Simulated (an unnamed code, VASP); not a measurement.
**Cr in VASP and in the unnamed code**

```
CELL_PARAMETERS angstrom
2.58400 0.00000 0.00000
-1.29200 2.23781 0.00000
0.00000 0.00000 8.17912
ATOMIC_POSITIONS crystal
Cr 0.33333 0.66667 0.37783
Cr 0.66667 0.33333 0.87783
Cr 0.66667 0.33333 0.62217
Cr 0.33333 0.66667 0.12217
```

Alike in both runs: functional r2SCAN; k mesh 6 × 6 × 4; occupations gaussian, width 0.1 eV; collinear spin.

The unnamed code relaxed the structure, and its values are those at the end. VASP's run is a single point on that final structure, the one shown.

|  | VASP | unnamed code |
| --- | --- | --- |
| version | VASP 6.6.1 | unnamed code |
| potentials or method | VASP PAW PBE potentials, release 64 (Cr_sv) | scalar-relativistic, plane waves, PAW |
| plane-wave cutoff (eV) | 770 | 500 |
| valence electrons in the cell | 56 | 56 |

```tsv
	VASP	unnamed code	unnamed code less VASP
gap on the k mesh at the Fermi level (eV)	none	none	-
pressure (GPa)	-0.6	-0.1	+0.51
rms of the force components (eV/Å)	0.024	0.007	-0.0174
net moment per atom (μB)	0.00	0.00	0.000
```

VASP's potentials were made for PBE, not for r2SCAN. A gap of «none» marks a metal or a gap that the smearing closes. With one functional, cell and mesh, what is left measures potentials, basis and numerics. The unnamed code's warnings: lower free energy seen, seeded moment not kept.

The k mesh is coarse, so the values compare programs but aren't converged.
